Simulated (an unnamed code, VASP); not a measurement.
## One calculation of InAs, two programs

```
In As
1.0
     0.00000    3.89519    3.89519
     3.89519    0.00000    3.89519
     3.89519    3.89519    0.00000
In As
2 2
Direct
  0.50000 0.50000 0.50000
  0.75000 0.75000 0.75000
  0.00000 0.00000 0.00000
  0.25000 0.25000 0.25000
```

Alike in both runs: task relaxation of cell and atoms; functional r2SCAN; k mesh 4 × 4 × 4; occupations gaussian, width 0.1 eV; no spin polarisation.

```csv
,VASP,unnamed code
version,VASP 6.6.1,unnamed code
potentials or method,"VASP PAW PBE potentials, release 64 (In_d, As), cutoff 600 eV","scalar-relativistic, plane waves, PAW"
valence electrons in the cell,36,56
```

|  | VASP | unnamed code | unnamed code less VASP |
| --- | --- | --- | --- |
| gap on the k mesh at the Fermi level, each at its own relaxed structure (eV) | none | none | - |
| relaxed volume (Å³/atom) | 22.14 | 22.14 | +0.003 |
| relaxed cell length with the largest relative difference (Å) | 5.003 | 5.004 | +0.0002 |

VASP's potentials were made for PBE, not for r2SCAN. A gap of «none» marks a metal or a gap that the smearing closes. VASP's potentials hold 36 valence electrons a cell and the unnamed code's 56, so a difference there can come from the potentials and not from the codes.

Noted on VASP's run: the volume moved by over 15 %.

Time and hardware:

- unnamed code: 39 s of wall time on 1 thread of an Arm Neoverse V2, started by `dft run input.yaml --threads 1 --pin off --max-ram 3072MiB --backend cpu --events-out ev --progress --plain --runs-dir out`.

Each time is that of a single run on a shared host, so it is rough. The unnamed code's time covers its whole relaxation, of 6 steps. The unnamed code was a development build.
